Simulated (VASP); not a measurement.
Input of a VASP 6.6.1 run:

Contents of INCAR:

```
SYSTEM = ScSi2
PREC = Accurate ; ENCUT = 500
EDIFF = 1E-6 ; ISMEAR = -1
SIGMA = 0.05 ; LREAL = .FALSE.
LASPH = .TRUE. ; NELM = 120
ALGO = Normal ; ISIF = 2
LWAVE = .FALSE. ; LCHARG = .FALSE.
GGA = RP ; NBANDS = 16
GGA_COMPAT = .FALSE.
```

File KPOINTS:

```
regular mesh
0
G
  10 10 8
  0 0 0
```

POSCAR

```
ScSi2
1.0
    3.6600000000      0.0000000000      0.0000000000
   -1.8300000000      3.1696529779      0.0000000000
    0.0000000000      0.0000000000      3.8700000000
Sc Si
1 2
Direct
    0.0000000000      0.0000000000      0.0000000000
    0.2533333333      0.6266666667      0.5000000000
    0.7466666667      0.3733333333      0.5000000000
```

Potentials or basis: VASP PAW PBE potentials, release 64 (Sc_sv, Si).

The run is started by

```bash
$ cat potpaw_PBE.64/Sc_sv/POTCAR potpaw_PBE.64/Si/POTCAR > POTCAR
$ mpirun -np 1 vasp_std > vasp.out
```

Predict the band gap on the k mesh.

zero (an odd number of electrons rules out a gap without spin polarisation).

Predict the pressure.

61.9 GPa.

Estimate the largest force.

28.808 eV/Å.

Stress tensor (GPa, compression positive):
```
131.25  68.63   0.00
 68.63  52.00   0.00
  0.00   0.00   2.33
```

Caveat: the stress differs along the axes, from 2 to 131 GPa; the PAW data sets were made with another functional, which shifts forces and pressure a little; an odd number of electrons without spin polarisation forces a metal; a magnetic or distorted state may lie lower.

The RPBE single point behind this (3 atoms in its input) needed 54 s (wall time) on one MPI rank of Intel Xeon (Emerald Rapids). The host was shared, so the time is rough.
